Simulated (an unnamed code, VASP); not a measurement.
Two plane-wave programs on InAs

The input POSCAR:

```
InAs
1.0
    4.7312200000      0.0000000000      0.0000000000
   -2.3656100000      4.0973600000      0.0000000000
    0.0000000000      0.0000000000      2.9108900000
In As
1 1
Direct
    0.0000000000      0.0000000000      0.0000000000
    0.6666700000      0.3333300000      0.0000000000
```

The input INCAR.step1:

```
PREC     = Accurate       # precision mode
ENCUT    = 520            # plane-wave cutoff, eV
EDIFF    = 1E-5           # SCF threshold, eV
ISMEAR   = -1             # smearing method
SIGMA    = 0.05           # smearing width, eV
LREAL    = F              # projectors in reciprocal space
LASPH    = T              # aspherical terms in the spheres
NELM     = 100            # most SCF steps
ALGO     = Normal         # electronic algorithm
ISIF     = 2              # what is computed and relaxed
LWAVE    = T              # write WAVECAR
LCHARG   = F              # write CHGCAR
NBANDS   = 16             # bands
GGA      = PE             # functional
```

The input INCAR.step2:

```
PREC     = Accurate       # precision mode
ENCUT    = 520            # plane-wave cutoff, eV
EDIFF    = 1E-6           # SCF threshold, eV
ISMEAR   = -1             # smearing method
SIGMA    = 0.05           # smearing width, eV
LREAL    = F              # projectors in reciprocal space
LASPH    = T              # aspherical terms in the spheres
NELM     = 100            # most SCF steps
ALGO     = Normal         # electronic algorithm
ISIF     = 2              # what is computed and relaxed
LWAVE    = F              # write WAVECAR
LCHARG   = F              # write CHGCAR
GGA      = PE             # functional
LHFCALC  = T              # exact exchange
AEXX     = 0.4            # exact-exchange fraction
HFSCREEN = 0.2            # screening, 1/A
PRECFOCK = Normal       
NBANDS   = 16             # bands
ISTART   = 1
```

File KPOINTS:

```
Automatic mesh
0
Gamma
  4 4 5
```

input

```
crystal:
  lattice:
    - [4.73122, 0.0, 0.0]
    - [-2.36561, 4.09736, 0.0]
    - [0.0, 0.0, 2.91089]
  atoms:
    - { symbol: In, position: [0.0, 0.0, 0.0] }
    - { symbol: As, position: [0.66667, 0.33333, 0.0] }
hamiltonian:
  xc: { exchange: pbe, correlation: pbe, exx: { coeff: 0.4, omega: 0.2 } }
  pseudopotentials: { kind: paw }
kpoints:
  mp_grid: { grid: [4, 4, 5] }
scf:
  occupations: { method: fermi_dirac, width: 0.05 }
output:
  forces: true
  stress: true
  eigenvalues: true
```

Alike in both runs: task single point; functional PBE-based screened hybrid with a share of 0.4 of exact exchange and HFSCREEN = 0.2; k mesh 4 × 4 × 5; occupations fermi-dirac, width 0.05 eV; no spin polarisation.

|  | VASP | unnamed code |
| --- | --- | --- |
| version | VASP 6.6.1 | unnamed code |
| potentials or method | VASP PAW PBE potentials, release 64 (In_d, As) | unnamed-code PAW |
| plane-wave cutoff (eV) | 520 | 420 |
| valence electrons in the cell | 18 | 28 |

The unnamed code gave:

```
gap on the k mesh at the Fermi level (eV)                     : none
pressure (GPa)                                                : -0.6
traceless stress, the component that is largest in VASP (GPa) : -3.68
```

Question: Estimate VASP's values.

Answer: gap on the k mesh at the Fermi level (eV): none; pressure (GPa): -0.9; traceless stress, the component that is largest in VASP (GPa): -3.59.

VASP's potentials were made for PBE, not for PBE-based screened hybrid. A gap of «none» marks a metal or a gap that the smearing closes. VASP's potentials hold 18 valence electrons a cell and the unnamed code's 28, so a difference there can come from the potentials and not from the codes.

The k mesh is coarse, so the values compare programs but aren't converged.

Run times:

- unnamed code: 15 s of wall time on 1 NVIDIA H100 GPU, with 2 threads of an AMD EPYC 7R13 (Zen 3).

Each time is that of a single run on a shared host, so it is rough. A time includes anything else that the run computed. The unnamed code was a development build.
